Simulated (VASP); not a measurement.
# TlBr (Pm-3m) in VASP: settings compared

TlBr is run at these levels: LDA, PBEsol, r2SCAN, PBE; tasks: single point.

Everything below comes from runs of VASP 6.6.1. Logs are shortened: lines on timing, memory, paths and dates and some standing lists are left out, and cuts for length are marked.

**1. The cell of the first run**

Symmetry: Pm-3m, No. 221, cubic system. The conventional cell has a = 3.946 Å, b = 3.946 Å, c = 3.946 Å, α = 90.00°, β = 90.00°, γ = 90.00°. Tl (site symmetry m-3m) has 8 Br at 3.42 Å and 6 Tl at 3.95 Å within 4.5 Å. Within 4.5 Å of Br (site symmetry m-3m) lie 8 Tl at 3.42 Å and 6 Br at 3.95 Å.

**2. Single point, LDA**

File INCAR:

```
PREC = Accurate
ENCUT = 500
EDIFF = 1E-6
ISMEAR = 0
SIGMA = 0.01
LREAL = False
LASPH = True
NELM = 120
ALGO = Normal
ISIF = 2
LWAVE = False
LCHARG = True
GGA = CA
LELF = True
LVHAR = True
NBANDS = 17
GGA_COMPAT = False
```

File KPOINTS:

```
Automatic mesh
0
Gamma
  2 2 2
```

File POSCAR:

```
TlBr
1.0
    3.9461933087      0.0000000000      0.0000000000
    0.0000000000      3.9461933087      0.0000000000
    0.0000000000      0.0000000000      3.9461933087
Tl Br
1 1
Direct
    0.0000000000      0.0000000000      0.0000000000
    0.5000000000      0.5000000000      0.5000000000
```

Potentials or basis: VASP PAW LDA potentials, release 64 (Tl_d, Br).

The run is started by

```console
cat potpaw_LDA.64/Tl_d/POTCAR potpaw_LDA.64/Br/POTCAR > POTCAR
mpirun -np 1 vasp_std > vasp.out
```

OUTCAR:

```text
PREC = Accurate
   ENCUT = 500
   EDIFF = 1E-6
   ISMEAR = 0
   LREAL = False
   LASPH = True
   NELM = 120
   ISIF = 2
   GGA = CA

 ion  position               nearest neighbor table
   1  0.000  0.000  0.000-   2 3.42   2 3.42   2 3.42   2 3.42   2 3.42   2 3.42   2 3.42   2 3.42

   2  0.500  0.500  0.500-   1 3.42   1 3.42   1 3.42   1 3.42   1 3.42   1 3.42   1 3.42   1 3.42

  LATTYP: Found a simple cubic cell.
 ALAT       =     3.9461933087

  Lattice vectors:

 A1 = (   3.9461933087,   0.0000000000,   0.0000000000)
 A2 = (   0.0000000000,   3.9461933087,   0.0000000000)
 A3 = (   0.0000000000,   0.0000000000,   3.9461933087)

Analysis of symmetry for initial positions (statically):
=====================================================================
 Subroutine PRICEL returns:
 Original cell was already a primitive cell.

 Routine SETGRP: Setting up the symmetry group for a
 simple cubic supercell.

 Subroutine GETGRP returns: Found 48 space group operations
 (whereof 48 operations were pure point group operations)
 out of a pool of 48 trial point group operations.

The static configuration has the point symmetry O_h .

Analysis of symmetry for dynamics (positions and initial velocities):
=====================================================================
 Subroutine PRICEL returns:
 Original cell was already a primitive cell.

 Routine SETGRP: Setting up the symmetry group for a
 simple cubic supercell.

 Subroutine GETGRP returns: Found 48 space group operations
 (whereof 48 operations were pure point group operations)
 out of a pool of 48 trial point group operations.

The dynamic configuration has the point symmetry O_h .

 Subroutine INISYM returns: Found 48 space group operations
 (whereof 48 operations are pure point group operations),
 and found     1 'primitive' translations

----------------------------------------------------------------------------------------

                                     Primitive cell

  volume of cell :      61.4519

  direct lattice vectors                    reciprocal lattice vectors
     3.946193309  0.000000000  0.000000000     0.253408772  0.000000000  0.000000000
     0.000000000  3.946193309  0.000000000     0.000000000  0.253408772  0.000000000
     0.000000000  0.000000000  3.946193309     0.000000000  0.000000000  0.253408772

  length of vectors
     3.946193309  3.946193309  3.946193309     0.253408772  0.253408772  0.253408772

  position of ions in fractional coordinates (direct lattice)
     0.000000000  0.000000000  0.000000000
     0.500000000  0.500000000  0.500000000

  ion indices of the primitive-cell ions
   primitive index   ion index
                 1           1
                 2           2

----------------------------------------------------------------------------------------

 KPOINTS: Automatic mesh

Automatic generation of k-mesh.
 Grid dimensions read from file:
 generate k-points for:    2    2    2

 Generating k-lattice:

  Cartesian coordinates                     Fractional coordinates (reciprocal lattice)
     0.126704386  0.000000000  0.000000000     0.500000000  0.000000000  0.000000000
     0.000000000  0.126704386  0.000000000     0.000000000  0.500000000  0.000000000
     0.000000000  0.000000000  0.126704386     0.000000000  0.000000000  0.500000000

  Length of vectors
     0.126704386  0.126704386  0.126704386

  Shift w.r.t. Gamma in fractional coordinates (k-lattice)
     0.000000000  0.000000000  0.000000000

 Subroutine IBZKPT returns following result:
 ===========================================

 Found      4 irreducible k-points:

 Following reciprocal coordinates:
            Coordinates               Weight
  0.000000  0.000000  0.000000      1.000000
  0.500000  0.000000  0.000000      3.000000
  0.500000  0.500000  0.000000      3.000000
  0.500000  0.500000  0.500000      1.000000
   k-points           NKPTS =      4   k-points in BZ     NKDIM =      4   number of bands    NBANDS=     17
   number of dos      NEDOS =    301   number of ions     NIONS =      2
   total plane-waves  NPLWV =  27000
   dimension x,y,z NGX =    30 NGY =   30 NGZ =   30
   dimension x,y,z NGXF=    60 NGYF=   60 NGZF=   60
   ions per type =               1   1
   NGX,Y,Z   is equivalent  to a cutoff of  12.64, 12.64, 12.64 a.u.
   NGXF,Y,Z  is equivalent  to a cutoff of  25.28, 25.28, 25.28 a.u.
 SYSTEM =  unknown system
   PREC   = accura    normal or accurate (medium, high low for compatibility)
   ISTART =      0    job   : 0-new  1-cont  2-samecut
   ICHARG =      2    charge: 1-file 2-atom 10-const
   ISPIN  =      1    spin polarized calculation?
   LNONCOLLINEAR =      F non collinear calculations
   LSORBIT =      F    spin-orbit coupling
   LASPH  =      T    aspherical Exc in radial PAW
   ENCUT  =  500.0 eV  36.75 Ry    6.06 a.u.   7.19  7.19  7.19*2*pi/ulx,y,z
   NELM   =    120;   NELMIN=  2; NELMDL= -5     # of ELM steps
   EDIFF  = 0.1E-05   stopping-criterion for ELM
   LREAL  =      F    real-space projection
   EDIFFG = 0.1E-04   stopping-criterion for IOM
   NSW    =      0    number of steps for IOM
   IBRION =     -1    ionic relax: 0-MD 1-quasi-New 2-CG
   NFREE  =      0    steps in history (QN), initial steepest desc. (CG)
   ISIF   =      2    stress and relaxation
   ISYM   =      2    0-nonsym 1-usesym 2-fastsym
   POTIM  = 0.5000    time-step for ionic-motion
   TEBEG  =    0.0;   TEEND  =   0.0 temperature during run
   PSTRESS=    0.0 pullay stress
   NELECT =      20.0000    total number of electrons
   NUPDOWN=      -1.0000    fix difference up-down
   EMIN   =  10.00;   EMAX   =-10.00  energy-range for DOS
   EFERMI =   0.00;   METHOD = LEGACY
   ISMEAR =     0;   SIGMA  =   0.01  broadening in eV -4-tet -1-fermi 0-gaus
   EFERMI_NEDOS =   21; number of points for ismear=-14 and -15
   IALGO  =     38    algorithm
   IMIX   =      4    mixing-type and parameters
     AMIX     =   0.40;   BMIX     =  1.00
     AMIX_MAG =   1.60;   BMIX_MAG =  1.00
  volume/ion in A,a.u.               =      30.73       207.35
  Fermi-wavevector in a.u.,A,eV,Ry     =   1.126090  2.128002 17.253261  1.268079
  Thomas-Fermi vector in A             =   2.262770
   LORBIT       =      0    0 simple, 1 ext, 2 COOP (PROOUT), +10 PAW based schemes
   GGA     = CA    functional components
   LHFCALC =     F    Hartree Fock is set to
   AEXX    =    0.0000 exact exchange contribution
   IVDW    =     0    specifies the selected vdW correction
   LEPSILON=     F    determine dielectric tensor
   LRPA    =     F    only Hartree local field effects (RPA)
 non-spin polarized calculation
 Gauss-broadening in eV      SIGMA  =   0.01
  energy-cutoff  :      500.00
  volume of cell :       61.45
 maximum number of plane-waves:      1596
 NGX is ok and might be reduce to    30
   NGX = 15   NGY = 15   NGZ = 15

 number of electron      20.0000001 magnetization

 Free energy of the ion-electron system (eV)
  ---------------------------------------------------
  ext. energy  EPLUGINS =         0.00000000
  ---------------------------------------------------
  free energy    TOTEN  =        -5.94659464 eV

  energy without entropy =       -5.94659464  energy(sigma->0) =       -5.94659464

 E-fermi :   2.7918     XC(G=0):  -9.4597

 val. band max:        2.6800408897   @ k =   0.5000   0.0000   0.0000
 cond. band min:       4.0822425073   @ k =   0.5000   0.0000   0.0000
 fundamental gap:      1.4022016176
 Fermi energy:         2.7918425330

 k-point     1 :       0.0000    0.0000    0.0000
  band No.  band energies     occupation
      1     -11.0795      2.00000
      2      -7.7288      2.00000
      3      -7.7288      2.00000
      4      -7.5330      2.00000
      5      -7.5330      2.00000
      6      -7.5330      2.00000
      7      -2.3670      2.00000
      8       1.3230      2.00000
      9       1.3230      2.00000
     10       1.3230      2.00000
     11       9.3262      0.00000
     12       9.3262      0.00000
     13       9.6645      0.00000
     14       9.6645      0.00000
     15       9.6645      0.00000
     16      13.7940      0.00000
     17      16.0518      0.00000

 k-point     2 :       0.5000    0.0000    0.0000
  band No.  band energies     occupation
      1     -10.7963      2.00000
      2      -7.7169      2.00000
      3      -7.6003      2.00000
      4      -7.6003      2.00000
      5      -7.5894      2.00000
      6      -7.5269      2.00000
      7      -3.2911      2.00000
      8       1.9072      2.00000
      9       1.9072      2.00000
     10       2.6800      2.00000
     11       4.0822      0.00000
     12       8.0714      0.00000
     13       8.0714      0.00000
     14      10.3427      0.00000
     15      12.6958      0.00000
     16      15.7557      0.00000
     17      16.1184      0.00000

 k-point     3 :       0.5000    0.5000    0.0000
  band No.  band energies     occupation
      1     -10.6764      2.00000
      2      -7.6485      2.00000
      3      -7.5817      2.00000
      4      -7.5817      2.00000
      5      -7.5219      2.00000
      6      -7.4733      2.00000
      7      -1.4757      2.00000
      8      -0.4911      2.00000
      9      -0.4911      2.00000
     10       1.9986      2.00000
     11       7.3077      0.00000
     12       7.3077      0.00000
     13       9.7352      0.00000
     14      10.0763      0.00000
     15      12.8298      0.00000
     16      12.9648      0.00000
     17      12.9648      0.00000

 k-point     4 :       0.5000    0.5000    0.5000
  band No.  band energies     occupation
      1     -10.4509      2.00000
      2      -7.6845      2.00000
      3      -7.6845      2.00000
      4      -7.6845      2.00000
      5      -7.4700      2.00000
      6      -7.4700      2.00000
      7      -0.4118      2.00000
      8       0.6804      2.00000
      9       0.6804      2.00000
     10       0.6804      2.00000
     11       4.3158      0.00000
     12       4.3158      0.00000
     13       4.3158      0.00000
     14      15.3830      0.00000
     15      15.3830      0.00000
     16      15.3830      0.00000
     17      18.7996      0.00000

------------------------ aborting loop because EDIFF is reached ----------------------------------------

  FORCE on cell =-STRESS in cart. coord.  units (eV):
  Direction    XX          YY          ZZ          XY          YZ          ZX
  --------------------------------------------------------------------------------------
  -------------------------------------------------------------------------------------
  Total        0.6620164      0.6620164      0.6620164      0.0000000      0.0000000      0.0000000
  in kB       17.2601383     17.2601383     17.2601383      0.0000000      0.0000000      0.0000000
  external PRESSURE =      17.2601383 kB  Pullay stress =       0.0000000 kB

 VOLUME and BASIS-vectors are now :
 -----------------------------------------------------------------------------
  energy-cutoff  :      500.00
  volume of cell :       61.45
      direct lattice vectors                 reciprocal lattice vectors
     3.946193309  0.000000000  0.000000000     0.253408772  0.000000000  0.000000000
     0.000000000  3.946193309  0.000000000     0.000000000  0.253408772  0.000000000
     0.000000000  0.000000000  3.946193309     0.000000000  0.000000000  0.253408772

 POSITION                                       TOTAL-FORCE (eV/Angst)
 -----------------------------------------------------------------------------------
      0.00000      0.00000      0.00000         0.000000      0.000000      0.000000
      1.97310      1.97310      1.97310         0.000000      0.000000      0.000000
 -----------------------------------------------------------------------------------
    total drift:                                0.000000     -0.000000     -0.000000

  FREE ENERGIE OF THE ION-ELECTRON SYSTEM (eV)
  ---------------------------------------------------
  free  energy   TOTEN  =        -5.9465946360 eV

  energy  without entropy=       -5.9465946360  energy(sigma->0) =       -5.94659464
```

Run time: 10 s. Hardware: 1 thread of Intel Xeon 8259CL, shared host; peak memory 0.11 GiB.

Results:

* Free energy: -5.9466 eV
* Pressure: 1.7 GPa
* Band gap on the k mesh: 1.40 eV

Caveat: the k points lie up to 0.80 Å⁻¹ apart; spin-orbit coupling is left out, which moves the levels of the heavy elements.

[end of part 1 of 2]
